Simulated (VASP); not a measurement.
# Si3Ni7 in VASP: relaxation of cell and atoms with PBE

Aim: the relaxation of cell and atoms of Si3Ni7 with PBE.

Everything below comes from runs of VASP 6.6.1. Logs are shortened: lines on timing, memory, paths and dates and some standing lists are left out, and cuts for length are marked.

**1. The cell of the first run**

The cell holds a disordered packing, 20 atoms: a = 6.320 Å, b = 6.282 Å, c = 6.318 Å, α = 88.06°, β = 91.77°, γ = 89.07°.

**2. Relaxation of cell and atoms, PBE, collinear spin, ferromagnetic start**

Contents of INCAR:

```
SYSTEM = Si3Ni7
  PREC = Accurate
  ENCUT = 600
  EDIFF = 1E-7
  ISMEAR = 0
  SIGMA = 0.1
  LREAL = Auto
  LASPH = .TRUE.
  NELM = 150
  ALGO = Normal
  ISIF = 3
  LWAVE = .FALSE.
  LCHARG = .FALSE.
  ISPIN = 2
  MAGMOM = 2 2 2 2 2 2 2 2 2 2 2 2 2 2 0 0 0 0 0 0
  LORBIT = 11
  LMAXMIX = 4
  GGA = PE
  IBRION = 2
  NSW = 90
  EDIFFG = -0.04
  ISYM = 0
  KPAR = 2
  NCORE = 2
```

Contents of KPOINTS:

```
Automatic mesh
0
Gamma
  2 2 2
  0.5 0.5 0.5
```

Contents of POSCAR:

```
Si3Ni7
1.0
    6.3191000000      0.0520890000     -0.0979460000
    0.0520890000      6.2804780000      0.1071670000
   -0.0979460000      0.1071670000      6.3162060000
Ni Si
14 6
Direct
    0.2526175193      0.1405193656      0.7196324823
    0.4224620433      0.5993274558      0.3569845913
    0.5962429872      0.3887926840      0.7091153535
    0.4078328361      0.1927403949      0.3715545741
    0.1001410646      0.4424397319      0.4664529747
    0.2286566763      0.3870962614      0.0634507106
    0.8110427596      0.6791643230      0.5307482385
    0.9550463848      0.6919740507      0.1060417137
    0.6735484283      0.9226404772      0.2086387277
    0.8389910591      0.1013528053      0.5724351682
    0.1492818015      0.8509954022      0.4268947880
    0.2894031193      0.9392822379      0.0687868565
    0.3205802545      0.6724492054      0.7502612588
    0.7444617082      0.3770792374      0.2920945344
    0.5263010962      0.9193979974      0.5814931526
    0.9640864604      0.4484466429      0.8253316020
    0.0252953357      0.1445977213      0.2471383376
    0.5668230221      0.6420552733      0.0258670926
    0.5438771029      0.2141639895      0.0155612045
    0.0084721062      0.8752645296      0.8068376663
```

Potentials or basis: VASP PAW PBE potentials, release 64 (Ni, Si).

Launch:

```console
cat potpaw_PBE.64/Ni/POTCAR potpaw_PBE.64/Si/POTCAR > POTCAR
mpirun -np 4 vasp_std > vasp.out
```

OUTCAR:

```text
SYSTEM = Si3Ni7
   PREC = Accurate
   ENCUT = 600
   EDIFF = 1E-7
   ISMEAR = 0
   LREAL = Auto
   LASPH = .TRUE.
   NELM = 150
   ISIF = 3
   ISPIN = 2
   LORBIT = 11
   GGA = PE
   IBRION = 2
   NSW = 90
   EDIFFG = -0.04
   ISYM = 0

 ion  position               nearest neighbor table
   1  0.253  0.141  0.720-  20 2.35  15 2.40   4 2.45  12 2.51   5 2.59  19 2.64   3 2.70  11 2.71
                             6 2.72  16 2.75  10 2.77  13 2.96
   2  0.422  0.599  0.357-  18 2.32  11 2.38   5 2.39  14 2.50   4 2.56  15 2.58   6 2.61  13 2.64
                             7 2.72   3 2.74   9 2.75  12 2.86
   3  0.596  0.389  0.709-  19 2.23  16 2.45  13 2.50  10 2.54   7 2.54  18 2.61   1 2.70   2 2.74
                             4 2.75  14 2.83
   4  0.408  0.193  0.372-  15 2.24  19 2.43   1 2.45   6 2.49  14 2.50  17 2.55   2 2.56   5 2.58
                             9 2.62  12 2.63  11 2.74   3 2.75  10 3.01
   5  0.100  0.442  0.466-   2 2.39   7 2.39  17 2.41  16 2.45  14 2.52   4 2.58   1 2.59  11 2.59
                            13 2.71   6 2.73  10 2.80   8 2.84
   6  0.229  0.387  0.063-  16 2.23  19 2.29  17 2.31   4 2.49   8 2.59   2 2.61  18 2.70  13 2.71
                             1 2.72   5 2.73  12 2.83
   7  0.811  0.679  0.531-  15 2.37   5 2.39  16 2.48  20 2.49  14 2.50  11 2.51   3 2.54   9 2.62
                            10 2.68   2 2.72   8 2.86
   8  0.955  0.692  0.106-  20 2.22  16 2.38   9 2.39  18 2.52  11 2.58   6 2.59  12 2.65  14 2.66
                             5 2.84   7 2.86  17 3.04
   9  0.674  0.923  0.209-  18 2.24  19 2.29   8 2.39  12 2.56  15 2.56   7 2.62   4 2.62  17 2.65
                             2 2.75  10 2.78  14 2.96
  10  0.839  0.101  0.572-  20 2.25  15 2.30  17 2.41  14 2.49   3 2.54   7 2.68  11 2.70   1 2.77
                             9 2.78   5 2.80  16 2.85   4 3.01
  11  0.149  0.851  0.427-  17 2.25   2 2.38  12 2.50  13 2.50   7 2.51   8 2.58  20 2.59   5 2.59
                            15 2.60  10 2.70   1 2.71   4 2.74
  12  0.289  0.939  0.069-  19 2.40  17 2.42  20 2.44  11 2.50   1 2.51   9 2.56  18 2.57   4 2.63
                             8 2.65  13 2.67   6 2.83   2 2.86
  13  0.321  0.672  0.750-  15 2.30  18 2.30  20 2.37   3 2.50  11 2.50   2 2.64  12 2.67   6 2.71
[... 5 lines left out ...]
  16  0.964  0.448  0.825-   6 2.23   8 2.38   5 2.45   3 2.45   7 2.48  20 2.70  13 2.72   1 2.75
                            10 2.85  18 3.10
  17  0.025  0.145  0.247-  11 2.25  14 2.31   6 2.31  10 2.41   5 2.41  12 2.42   4 2.55   9 2.65
                             8 3.04
  18  0.567  0.642  0.026-   9 2.24  13 2.30   2 2.32   8 2.52  14 2.55  12 2.57   3 2.61  19 2.70
                             6 2.70  16 3.10
  19  0.544  0.214  0.016-   3 2.23   6 2.29   9 2.29  14 2.39  12 2.40   4 2.43   1 2.64  18 2.70

  20  0.008  0.875  0.807-   8 2.22  10 2.25   1 2.35  13 2.37  12 2.44   7 2.49  11 2.59  16 2.70

IMPORTANT INFORMATION: All symmetrisations will be switched off!
NOSYMM: (Re-)initialisation of all symmetry stuff for point group C_1.

----------------------------------------------------------------------------------------

                                     Primitive cell

  volume of cell :     250.5200

  direct lattice vectors                    reciprocal lattice vectors
     6.319100000  0.052089000 -0.097946000     0.158299960 -0.001355187  0.002477766
     0.052089000  6.280478000  0.107167000    -0.001355187  0.159281262 -0.002723538
    -0.097946000  0.107167000  6.316206000     0.002477766 -0.002723538  0.158407525

  length of vectors
     6.320073694  6.281608229  6.317874359     0.158325150  0.159310310  0.158450311

  position of ions in fractional coordinates (direct lattice)
     0.252617519  0.140519366  0.719632482
     0.422462043  0.599327456  0.356984591
     0.596242987  0.388792684  0.709115354
     0.407832836  0.192740395  0.371554574
     0.100141065  0.442439732  0.466452975
     0.228656676  0.387096261  0.063450711
[... 12 lines left out ...]
     0.543877103  0.214163990  0.015561205
     0.008472106  0.875264530  0.806837666

  ion indices of the primitive-cell ions
   primitive index   ion index
                 1           1
                 2           2
                 3           3
                 4           4
                 5           5
                 6           6
[... 12 lines left out ...]
                19          19
                20          20

----------------------------------------------------------------------------------------

 KPOINTS: Automatic mesh

Automatic generation of k-mesh.
 Grid dimensions read from file:
 generate k-points for:    2    2    2

 Generating k-lattice:

  Cartesian coordinates                     Fractional coordinates (reciprocal lattice)
[... 72 lines left out ...]
 Gauss-broadening in eV      SIGMA  =   0.10
  energy-cutoff  :      600.00
  volume of cell :      250.52
 maximum number of plane-waves:      8370
 NGX is ok and might be reduce to    50

--------------------------------------- Ionic step        1  -------------------------------------------

 number of electron     163.9999983 magnetization       0.0018114

 number of electron     163.9999983 magnetization      -0.0001068

 Free energy of the ion-electron system (eV)
  ---------------------------------------------------
  ext. energy  EPLUGINS =         0.00000000
  ---------------------------------------------------
  free energy    TOTEN  =      -114.22989274 eV

  energy without entropy =     -114.14324948  energy(sigma->0) =     -114.18657111

------------------------ aborting loop because EDIFF is reached ----------------------------------------

  FORCE on cell =-STRESS in cart. coord.  units (eV):
  Direction    XX          YY          ZZ          XY          YZ          ZX
  --------------------------------------------------------------------------------------
  -------------------------------------------------------------------------------------
  Total      -14.3555764    -13.5255587    -13.2612153     -4.3248282     -5.6358572     -2.0287421
  in kB      -91.8097471    -86.5014468    -84.8108632    -27.6590343    -36.0435981    -12.9746304
  external PRESSURE =     -87.7073523 kB  Pullay stress =       0.0000000 kB
[... 43 lines left out ...]
 number of electron     164.0000021 magnetization       0.0000001

 number of electron     164.0000021 magnetization      -0.0000001

 E-fermi :  10.1502     XC(G=0): -12.7029

 val. band max:       10.1134476284   @ k =  -0.2500   0.2500   0.2500
 cond. band min:      10.1644585986   @ k =   0.2500  -0.2500   0.2500
 fundamental gap:      0.0510109702
 Fermi energy:        10.1502323270

 spin component 1

 k-point     1 :       0.2500    0.2500    0.2500
  band No.  band energies     occupation
      1      -1.2223      1.00000
      2       0.0919      1.00000
      3       0.4786      1.00000
      4       0.6626      1.00000
      5       1.9321      1.00000
      6       2.1396      1.00000
[... 768 lines left out ...]
     93      13.1181      0.00000
     94      13.5017      0.00000
 [bands above 94 left out]

------------------------ aborting loop because EDIFF is reached ----------------------------------------

  FORCE on cell =-STRESS in cart. coord.  units (eV):
  Direction    XX          YY          ZZ          XY          YZ          ZX
  --------------------------------------------------------------------------------------
  -------------------------------------------------------------------------------------
  Total       11.4142774     10.6925947     10.6684847     -2.4096958     -4.0514903     -0.5937111
  in kB       80.7782305     75.6709205     75.5002956    -17.0532885    -28.6721801     -4.2016616
  external PRESSURE =      77.3164822 kB  Pullay stress =       0.0000000 kB
[... 91 lines left out ...]
  FREE ENERGIE OF THE ION-ELECTRON SYSTEM (eV)
  ---------------------------------------------------
  free  energy   TOTEN  =      -115.1143277609 eV

  energy  without entropy=     -115.0395241630  energy(sigma->0) =     -115.07692596

[... ionic steps 4 to 28 ...]

--------------------------------------- Ionic step       29  -------------------------------------------

 number of electron     164.0000011 magnetization       0.0000000

 number of electron     164.0000011 magnetization      -0.0000000
[... 109 lines left out ...]
 number of electron     164.0000012 magnetization       0.0000000

 number of electron     164.0000012 magnetization      -0.0000000

 Free energy of the ion-electron system (eV)
  ---------------------------------------------------
  ext. energy  EPLUGINS =         0.00000000
  ---------------------------------------------------
  free energy    TOTEN  =      -116.20033088 eV

  energy without entropy =     -116.12625149  energy(sigma->0) =     -116.16329119

 E-fermi :   9.8486     XC(G=0): -12.5875

 val. band max:        9.8356933183   @ k =   0.2500   0.2500   0.2500
 cond. band min:       9.8843312337   @ k =   0.2500  -0.2500   0.2500
 fundamental gap:      0.0486379154
 Fermi energy:         9.8485644640

 spin component 1

 k-point     1 :       0.2500    0.2500    0.2500
  band No.  band energies     occupation
      1      -1.3574      1.00000
      2      -0.2411      1.00000
      3       0.2533      1.00000
      4       0.5144      1.00000
      5       1.7729      1.00000
      6       2.0003      1.00000
[... 768 lines left out ...]
     93      12.8858      0.00000
     94      13.1511      0.00000
 [bands above 94 left out]

------------------------ aborting loop because EDIFF is reached ----------------------------------------

  FORCE on cell =-STRESS in cart. coord.  units (eV):
  Direction    XX          YY          ZZ          XY          YZ          ZX
  --------------------------------------------------------------------------------------
  -------------------------------------------------------------------------------------
  Total       -0.0922637     -0.0721914     -0.1151417      0.0270861      0.0335653     -0.0495450
  in kB       -0.6376240     -0.4989067     -0.7957313      0.1871890      0.2319658     -0.3423999
  external PRESSURE =      -0.6440874 kB  Pullay stress =       0.0000000 kB
[... 35 lines left out ...]
  FREE ENERGIE OF THE ION-ELECTRON SYSTEM (eV)
  ---------------------------------------------------
  free  energy   TOTEN  =      -116.2003308808 eV

  energy  without entropy=     -116.1262514913  energy(sigma->0) =     -116.16329119

 reached required accuracy - stopping structural energy minimisation

 total charge

# of ion       s       p       d       tot
------------------------------------------
    1        0.465   0.540   8.443   9.448
    2        0.483   0.525   8.390   9.398
    3        0.487   0.547   8.419   9.454
    4        0.488   0.574   8.435   9.498
    5        0.483   0.524   8.390   9.397
    6        0.480   0.529   8.422   9.432
[... 12 lines left out ...]
   19        0.757   0.876   0.000   1.634
   20        0.757   0.877   0.000   1.634
--------------------------------------------------
tot         11.222  12.726 117.945 141.894

 magnetization (x)

# of ion       s       p       d       tot
------------------------------------------
    1        0.000  -0.000  -0.000  -0.000
    2        0.000   0.000  -0.000  -0.000
    3        0.000  -0.000  -0.000  -0.000
    4        0.000   0.000  -0.000  -0.000
    5        0.000   0.000  -0.000  -0.000
    6       -0.000  -0.000  -0.000  -0.000
[... 12 lines left out ...]
   19       -0.000  -0.000   0.000  -0.000
   20       -0.000  -0.000   0.000  -0.000
--------------------------------------------------
tot         -0.000  -0.000  -0.000  -0.000
```

It took 77 min on 4 MPI ranks of Oxide Virtual Turin-like, shared host; peak memory 0.34 GiB.

What came out:

| Property | Result |
| --- | --- |
| Free energy | -116.2003 eV |
| Relaxed volume | 11.59 Å³/atom |
| Relaxed cell | a = 6.360 Å, b = 5.958 Å, c = 6.133 Å, α = 92.10°, β = 91.81°, γ = 92.60° |
| Space group after relaxing (to 0.1 Å) | P-1 (No. 2) |
| Energy gained by relaxing | 98.5 meV/atom |
| Ionic steps | 31 |
| Pressure after relaxing | -0.1 GPa |
| Largest force after relaxing | 0.034 eV/Å |
| Band gap on the k mesh | 0.05 eV (least direct gap 0.08 eV) |
| Net moment | 0.00 μB per cell |
| Valence electrons inside the program's atomic spheres | Ni 9.45, 9.40, 9.50, 9.43, 9.39, 9.52, 9.49 (each value once); Si 1.59, 1.58, 1.63 (each value once) |

Forces on the atoms (eV/Å):
```
Ni  -0.007 -0.011 -0.005
Ni  -0.014 -0.007  0.005
Ni  -0.002 -0.002  0.009
Ni   0.008 -0.008  0.017
Ni   0.004  0.011 -0.009
Ni   0.001  0.003  0.007
Ni   0.011 -0.014 -0.007
Ni   0.021  0.012  0.012
Ni   0.024  0.018  0.012
Ni  -0.001  0.018 -0.006
Ni  -0.018  0.012  0.004
Ni   0.003 -0.007 -0.029
Ni  -0.004 -0.012  0.021
Ni  -0.013 -0.003 -0.007
Si   0.005 -0.034  0.000
Si   0.003  0.010  0.007
Si   0.012  0.012 -0.006
Si  -0.017  0.001 -0.013
Si  -0.008  0.010 -0.002
Si  -0.009 -0.009 -0.012
```

The path:
```tsv
step	energy change (eV)	largest force (eV/Å)	pressure (GPa)	volume (Å³)
1	0.0000	1.4204	-8.77	250.52
2	-0.8265	1.3009	7.73	226.39
3	-0.8844	1.3246	3.82	230.88
4	-1.4086	0.7442	2.26	231.20
5	-1.4819	0.8696	1.94	231.30
6	-1.6480	0.4045	-2.72	236.45
7	-1.6485	0.4058	-3.01	236.74
8	-1.7575	0.4597	0.43	231.97
9	-1.7576	0.4585	0.36	232.05
10	-1.8018	0.3374	0.38	231.75
11	-1.8203	0.2749	0.48	231.39
12	-1.8493	0.2142	-0.82	232.70
13	-1.8510	0.2281	-1.24	233.13
14	-1.8709	0.1927	0.24	231.14
15	-1.8712	0.1892	0.52	230.84
16	-1.8857	0.1293	0.26	231.02
17	-1.8961	0.2274	-0.09	231.35
18	-1.9120	0.1323	-0.11	231.28
19	-1.9192	0.2011	-0.09	231.18
20	-1.9368	0.1312	0.24	230.78
21	-1.9423	0.1400	0.55	230.43
22	-1.9503	0.1225	-1.04	232.44
23	-1.9511	0.1155	-0.66	231.96
24	-1.9611	0.1072	-0.01	231.26
25	-1.9614	0.1085	0.17	231.11
26	-1.9660	0.0670	-0.02	231.45
27	-1.9675	0.0913	-0.22	231.82
28	-1.9693	0.0648	0.36	231.25
29	-1.9695	0.0650	0.23	231.37
30	-1.9703	0.0413	-0.26	232.02
31	-1.9704	0.0341	-0.06	231.83
```

Final structure:
```
CELL_PARAMETERS angstrom
6.35736 -0.13533 -0.09690
-0.14532 5.95498 -0.11464
-0.10235 -0.10937 6.13071
ATOMIC_POSITIONS crystal
Ni 0.24408 0.17643 0.73899
Ni 0.45142 0.61432 0.35975
Ni 0.60099 0.36140 0.69418
Ni 0.37960 0.20576 0.35752
Ni 0.09134 0.44900 0.45468
Ni 0.20956 0.42403 0.07128
Ni 0.79947 0.69314 0.54818
Ni 0.94088 0.70052 0.11972
Ni 0.67357 0.95679 0.23374
Ni 0.86882 0.10524 0.58096
Ni 0.16247 0.85744 0.45624
Ni 0.29828 0.88682 0.07608
Ni 0.33392 0.64008 0.74232
Ni 0.74265 0.36976 0.26825
Si 0.52096 0.94904 0.58426
Si 0.95178 0.42722 0.80260
Si 0.02113 0.11514 0.23015
Si 0.59066 0.63507 0.01151
Si 0.51245 0.19742 0.00733
Si 0.03113 0.86517 0.80757
```

Levels at points of the mesh, in eV from the valence-band top:
Spin up:
```
           k point  band 78  band 79  band 80  band 81  band 82  band 83  band 84  band 85  band 86  band 87
(0.25, 0.25, 0.25)    -0.45    -0.27    -0.25    -0.19     0.00     0.08     0.20     0.40     0.49     0.73
```
Spin down:
```
           k point  band 80  band 81  band 82  band 83  band 84  band 85
(0.25, 0.25, 0.25)    -0.25    -0.19     0.00     0.08     0.20     0.40
```

Caveat: the atoms stand as in a frame of molecular dynamics; the moments typed at the start vanished in this run.
